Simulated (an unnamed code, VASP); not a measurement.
## Two plane-wave programs on HgSe

POSCAR

```
HgSe
1.0
    0.0000000000      3.2772971479      3.2772971479
    3.2772971479      0.0000000000      3.2772971479
    3.2772971479      3.2772971479      0.0000000000
Hg Se
1 1
Direct
    0.0000000000      0.0000000000      0.0000000000
    0.2500000000      0.2500000000      0.2500000000
```

Contents of INCAR.step1:

```
PREC = Accurate
ENCUT = 400
EDIFF = 1E-5
ISMEAR = -1
SIGMA = 0.02
LREAL = F
LASPH = T
NELM = 120
ALGO = Normal
ISIF = 2
LWAVE = T
NBANDS = 16
GGA = PE
GGA_COMPAT = F
```

INCAR.step2

```
PREC = Accurate
ENCUT = 400
EDIFF = 1E-6
ISMEAR = -1
SIGMA = 0.02
LREAL = F
LASPH = T
NELM = 120
ALGO = Normal
ISIF = 2
LWAVE = F
LCHARG = T
GGA = PE
LHFCALC = T
HFSCREEN = 0.2079
PRECFOCK = Normal
LELF = T
LVHAR = T
NBANDS = 16
ISTART = 1
GGA_COMPAT = F
```

KPOINTS

```
Automatic mesh
0
Gamma
  6 6 6
```

Input for the unnamed code:

```yaml
crystal:
  lattice:
    - [0.0, 3.2772971479, 3.2772971479]
    - [3.2772971479, 0.0, 3.2772971479]
    - [3.2772971479, 3.2772971479, 0.0]
  atoms:
    - { symbol: Hg, position: [0.0, 0.0, 0.0] }
    - { symbol: Se, position: [0.25, 0.25, 0.25] }
kpoints:
  mp_grid: { grid: [6, 6, 6] }
  band_path:
    path:
      - [0.0, 0.0, 0.0]
      - [-0.5, -0.5, 0.0]
      - [-0.375, -0.375, 0.25]
      - [-0.375, 0.0, 0.375]
      - [0.0, 0.0, 0.5]
      - [-0.5, -0.25, 0.25]
    npoints: 1
hamiltonian:
  xc: hse06
scf:
  occupations: { method: fermi_dirac, width: 0.02 }
  n_extra_bands: 4
output:
  forces: true
  stress: true
  eigenvalues: true
```

Change from the starting cell: hydrostatic strain +6.0%.

Alike in both runs: task single point; functional HSE06; k mesh 6 × 6 × 6; occupations fermi-dirac, width 0.02 eV; no spin polarisation.

```csv
,VASP,unnamed code
version,VASP 6.6.1,unnamed code
potentials or method,"VASP PAW PBE potentials, release 64 (Hg, Se)","plane waves, PAW"
plane-wave cutoff (eV),400,420
valence electrons in the cell,18,36
```

|  | VASP | unnamed code | unnamed code less VASP |
| --- | --- | --- | --- |
| pressure (GPa) | -5.8 | -5.8 | -0.01 |

VASP's potentials hold 18 valence electrons a cell and the unnamed code's 36, so a difference there can come from the potentials and not from the codes. The unnamed code's warnings: filled band counts differ across k points, stress exchange threshold loose, stress scf threshold loose.

Neither program's run includes spin-orbit coupling.

Cost of the runs:

|  | unnamed code | VASP |
| --- | --- | --- |
| wall time | 93 s | not given |
| run on | 4 threads | 1 core |
| processor | not recorded | Intel Xeon 8259CL |
| launch command | `dft run input.yaml --threads 4 --pin off --max-ram 3686MiB --backend cpu --events-out ev --progress --plain --runs-dir out` | `mpirun -np 1 vasp_std > vasp.out` |

Each time is that of a single run on a host shared with other jobs, which can slow it. A time includes anything else that the run computed. The unnamed code was a development build.
